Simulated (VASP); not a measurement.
SiO2:

```xyz
12
Lattice="4.9820 0.0000 0.0000 0.0000 4.9820 0.0000 0.0000 0.0000 6.9630" Properties=species:S:1:pos:R:3 pbc="T T T"
Si    1.4895    1.4895    0.0000
Si    1.0015    3.9805    1.7408
Si    3.4925    3.4925    3.4815
Si    3.9805    1.0015    5.2222
O     1.1951    0.5155    1.2403
O     1.9755    3.6861    2.9811
O     3.7869    4.4665    4.7218
O     3.0065    1.2959    6.4626
O     3.6861    1.9755    3.9819
O     4.4665    3.7869    2.2412
O     1.2959    3.0065    0.5004
O     0.5155    1.1951    5.7227
```

```yaml
Program: VASP 6.6.1
Task: relaxation of cell and atoms
Functional: PBEsol
Potentials_or_basis: VASP PAW PBE potentials, release 64 (Si, O)
Cutoff: 600 eV
k_mesh: 6 × 6 × 4
Occupations: gaussian, width 0.02 eV
Spin: no spin polarisation
```

At the start: pressure 4.3 GPa; volume 14.40 Å³/atom.

**Question.** How do energy, volume and symmetry change on relaxing?

**Answer.** Over 18 steps the energy falls by 4.9 meV/atom and the volume is 14.73 Å³/atom (+2.3 %); space group P4_12_12 (No. 92, to 0.1 Å) before and after.

The path:
```
step  energy change (eV)  largest force (eV/Å)  pressure (GPa)  volume (Å³)
   1              0.0000                0.3186            4.28       172.82
   2              0.0795                0.6074           -5.49       182.63
   3             -0.0573                0.1328            0.17       176.57
   4             -0.0573                0.1275            0.24       176.50
   5             -0.0496                0.3473           -0.48       177.25
   6             -0.0588                0.0153            0.04       176.71
   7             -0.0588                0.0177            0.03       176.72
   8             -0.0589                0.0127           -0.05       176.80
   9             -0.0590                0.0102           -0.13       176.89
  10             -0.0591                0.0060           -0.07       176.84
  11             -0.0591                0.0076            0.02       176.76
  12             -0.0591                0.0075            0.02       176.76
  13             -0.0591                0.0067            0.00       176.77
  14             -0.0591                0.0069            0.01       176.76
  15             -0.0592                0.0057            0.01       176.76
  16             -0.0592                0.0110            0.00       176.76
  17             -0.0592                0.0065            0.00       176.76
  18             -0.0592                0.0037           -0.01       176.77
```

Final structure:
```
Si O
1.0
     5.02519    0.00000    0.00000
     0.00000    5.02519    0.00000
     0.00000    0.00000    6.99998
Si O
4 8
Direct
  0.29919 0.29919 0.00000
  0.20081 0.79919 0.25000
  0.70081 0.70081 0.50000
  0.79919 0.20081 0.75000
  0.23923 0.10360 0.17894
  0.39640 0.73923 0.42894
  0.76077 0.89640 0.67894
  0.60360 0.26077 0.92894
  0.73923 0.39640 0.57106
  0.89640 0.76077 0.32106
  0.26077 0.60360 0.07106
  0.10360 0.23923 0.82106
```

Caveat: the PAW data sets were made with another functional, which shifts forces and pressure a little.

Time and hardware: the PBEsol cell relaxation behind this (12 atoms in its input) took 22 min of wall time on one MPI rank of AMD EPYC 7R13 (Zen 3). Launch command: `mpirun -np 1 vasp_std > vasp.out`. The host was shared with other jobs.
